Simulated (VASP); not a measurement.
Input of a VASP 6.6.1 run:

INCAR

```
SYSTEM = Be4ZnSe
ALGO     = Normal         ! electronic algorithm
EDIFF    = 1E-7           ! SCF threshold, eV
EDIFFG   = -0.08          ! ionic threshold
ENCUT    = 600            ! plane-wave cutoff, eV
GGA      = PE             ! functional
GGA_COMPAT= .False.      
IBRION   = 2              ! ionic algorithm
ISIF     = 3              ! what is computed and relaxed
ISMEAR   = 0              ! smearing method
LASPH    = .True.         ! aspherical terms in the spheres
LCHARG   = .False.        ! write CHGCAR
LREAL    = .False.        ! projectors in reciprocal space
LWAVE    = .False.        ! write WAVECAR
NELM     = 120            ! most SCF steps
NELMIN   = 4            
NSW      = 36             ! ionic steps
PREC     = Accurate       ! precision mode
SIGMA    = 0.2            ! smearing width, eV
```

File KPOINTS:

```
k-points
0
Gamma
  5 5 3
  0 0 0
```

File POSCAR:

```
Be4ZnSe
1.0
    3.6500000000      0.0000000000      0.0000000000
    0.0000000000      3.6500000000      0.0000000000
    0.0000000000      0.0000000000      5.1400000000
Be Zn Se
4 1 1
Direct
    0.5000000000      0.0000000000      0.7500000000
    0.5000000000      0.5000000000      0.5000000000
    0.0000000000      0.5000000000      0.7500000000
    0.5000000000      0.0000000000      0.2500000000
    0.0000000000      0.0000000000      0.5000000000
    0.0000000000      0.0000000000      0.0000000000
```

Potentials or basis: VASP PAW PBE potentials, release 64 (Be, Zn, Se).

Launch:

```console
$ cat potpaw_PBE.64/Be/POTCAR potpaw_PBE.64/Zn/POTCAR potpaw_PBE.64/Se/POTCAR > POTCAR
$ mpirun -np 1 vasp_std > vasp.out
```

Q: What does it give for the band gap on the k mesh?

A: Zero (bands 13 and 14 overlap by 2.21 eV).

Q: Estimate the relaxed volume.

A: 12.61 Å³/atom.

The path:
| step | energy change (eV) | largest force (eV/Å) | pressure (GPa) | volume (Å³) |
| --- | --- | --- | --- | --- |
| 1 | 0.0000 | 2.1453 | 16.32 | 68.48 |
| 2 | -1.2219 | 0.9298 | -2.86 | 80.39 |
| 3 | -1.2273 | 0.9151 | -3.96 | 81.54 |
| 4 | -1.4631 | 0.6459 | -2.16 | 79.11 |
| 5 | -1.5912 | 0.2745 | 0.56 | 76.56 |
| 6 | -1.3639 | 1.3807 | 8.01 | 71.23 |
| 7 | -1.6073 | 0.4254 | 1.81 | 75.52 |
| 8 | -1.6687 | 0.3647 | 0.19 | 76.81 |
| 9 | -1.6764 | 0.3773 | -0.50 | 77.41 |
| 10 | -1.6984 | 0.3101 | -0.26 | 77.00 |
| 11 | -1.7090 | 0.2018 | 0.13 | 76.49 |
| 12 | -1.7174 | 0.1362 | -0.22 | 76.54 |
| 13 | -1.7202 | 0.1025 | -0.50 | 76.58 |
| 14 | -1.7229 | 0.0459 | 0.51 | 75.67 |

Caveat: the k points lie up to 0.38 Å⁻¹ apart in the final cell, too coarse for converged energies and pressures of a metal; a cell axis changed by over 15 % at a fixed basis, so the end point is rough; the relaxation stopped at a loose force limit of 0.08 eV/Å, so its end isn't a converged minimum.

The PBE cell relaxation behind this (6 atoms in its input) took 6.3 min (wall time) on one MPI rank of Intel Xeon 8481C. The host was shared, so the time is rough.
